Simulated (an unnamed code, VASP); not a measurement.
**Two plane-wave programs on Hf**

INCAR

```
PREC = Accurate
ENCUT = 600
EDIFF = 1E-6
ISMEAR = 0
SIGMA = 0.1
LREAL = F
LASPH = T
NELM = 100
ALGO = Normal
ISIF = 3
LWAVE = F
LCHARG = F
GGA = PS
IBRION = 2
NSW = 90
EDIFFG = -0.04
```

File KPOINTS:

```
Automatic mesh
0
Gamma
  6 6 2
```

Contents of POSCAR:

```
Hf
1.0
    3.4397864804      0.0000000000      0.0000000000
   -1.7198932402      2.9789424756      0.0000000000
    0.0000000000      0.0000000000      9.3685241541
Hf
4
Direct
    0.0000000000      0.0000000000      0.2500000000
    0.0000000000      0.0000000000      0.7500000000
    0.3333333333      0.6666666667      0.7500000000
    0.6666666667      0.3333333333      0.2500000000
```

Input for the unnamed code:

```yaml
crystal:
  lattice:
    - [3.4397864804, 0.0, 0.0]
    - [-1.7198932402, 2.9789424756, 0.0]
    - [0.0, 0.0, 9.3685241541]
  atoms:
    - { symbol: Hf, position: [0.0, 0.0, 0.25] }
    - { symbol: Hf, position: [0.0, 0.0, 0.75] }
    - { symbol: Hf, position: [0.3333333333, 0.6666666667, 0.75] }
    - { symbol: Hf, position: [0.6666666667, 0.3333333333, 0.25] }
basis:
  ecutwfc: 420
kpoints:
  mp_grid: { grid: [6, 6, 2] }
hamiltonian:
  xc: pbesol
scf:
  occupations: { method: gaussian, width: 0.1 }
  lower_state_search: "off"
output:
  forces: true
  stress: true
  eigenvalues: true
relax:
  adjacent_minimum: "off"
  f_tol: 0.04
  max_steps: 70
  cell: { stress_tol: 0.4 }
```

Alike in both runs: task relaxation of cell and atoms; functional PBEsol; k mesh 6 × 6 × 2; occupations gaussian, width 0.1 eV; no spin polarisation.

|  | VASP | unnamed code |
| --- | --- | --- |
| version | VASP 6.6.1 | unnamed code |
| potentials or method | VASP PAW PBE potentials, release 64 (Hf_pv) | scalar-relativistic, plane waves, PAW |
| plane-wave cutoff (eV) | 600 | 420 |
| valence electrons in the cell | 40 | 104 |

VASP gave:

* gap on the k mesh at the Fermi level, each at its own relaxed structure (eV): none
* relaxed volume (Å³/atom): 25.08
* relaxed length of the cell vector where the two differ most in proportion (Å): 4.907

Task: What did the unnamed code give for the same quantities?

Result: gap on the k mesh at the Fermi level, each at its own relaxed structure (eV): none; relaxed volume (Å³/atom): 25.11; relaxed length of the cell vector where the two differ most in proportion (Å): 4.909.

VASP's potentials were made for PBE, not for PBEsol. A gap of «none» marks a metal or a gap that the smearing closes. VASP's potentials hold 40 valence electrons a cell and the unnamed code's 104, so a difference there can come from the potentials and not from the codes.

Spin-orbit coupling is off throughout.
